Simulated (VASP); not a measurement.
Write the native input for VASP 6.6.1 that does the following.

- Task: single point
- Functional: PBE
- Dispersion: D3(BJ)
- Potentials or basis: VASP PAW PBE potentials, release 64 (In_d, Sb)
- Cutoff: 400 eV
- k mesh: 12 × 12 × 12
- Occupations: gaussian, width 0.1 eV
- Spin: no spin polarisation
- Dipole correction: no
- k mesh for the DOS: 18 × 18 × 18
- Occupations for the DOS: tetrahedron
- Further INCAR settings: ALGO = Normal; EDIFF = 1e-06; NBANDS = 16

The system is InSb.

```
In Sb
1.0
     0.00000    3.27237    3.27237
     3.27237    0.00000    3.27237
     3.27237    3.27237    0.00000
In Sb
1 1
Direct
  0.00000 0.00000 0.00000
  0.25000 0.25000 0.25000
```

These files were run (other wordings do the same):

POSCAR

```
InSb
1.0
    0.0000000000      3.2723696749      3.2723696749
    3.2723696749      0.0000000000      3.2723696749
    3.2723696749      3.2723696749      0.0000000000
In Sb
1 1
Direct
    0.0000000000      0.0000000000      0.0000000000
    0.2500000000      0.2500000000      0.2500000000
```

INCAR.step1

```
  PREC = Accurate
  ENCUT = 400
  EDIFF = 1E-6
  ISMEAR = 0
  SIGMA = 0.1
  LREAL = False
  LASPH = True
  NELM = 120
  ALGO = Normal
  ISIF = 2
  LWAVE = False
  LCHARG = True
  GGA = PE
  IVDW = 12
  NBANDS = 16
  GGA_COMPAT = False
  NEDOS = 2001
  LORBIT = 11
```

KPOINTS.step1

```
Automatic mesh
0
Gamma
  12 12 12
```

INCAR.step2

```
  PREC = Accurate
  ENCUT = 400
  EDIFF = 1E-6
  ISMEAR = -5
  SIGMA = 0.1
  LREAL = False
  LASPH = True
  NELM = 120
  ALGO = Normal
  ISIF = 2
  LWAVE = False
  LCHARG = False
  GGA = PE
  IVDW = 12
  LORBIT = 10
  NBANDS = 16
  NEDOS = 1001
  ICHARG = 11
  GGA_COMPAT = False
```

KPOINTS.step2

```
Automatic mesh
0
Gamma
  18 18 18
```

Potentials or basis: VASP PAW PBE potentials, release 64 (In_d, Sb).

Launch:

```sh
$ cat potpaw_PBE.64/In_d/POTCAR potpaw_PBE.64/Sb/POTCAR > POTCAR
$ cp INCAR.step1 INCAR
$ cp KPOINTS.step1 KPOINTS
$ mpirun -np 1 vasp_std > vasp.out
$ cp INCAR.step2 INCAR
$ cp KPOINTS.step2 KPOINTS
$ mpirun -np 1 vasp_std > vasp.out
```

Results of the run:

The valence electrons inside the program's atomic spheres are In 11.42; Sb 2.48 and the dispersion energy per atom is -0.321 eV.

It took 2.4 min on 1 thread of Intel(R) Xeon(R) Platinum 8259CL CPU @ 2.50GHz (Skylake/Cascade Lake), with other jobs on the host, peak memory 0.28 GiB.
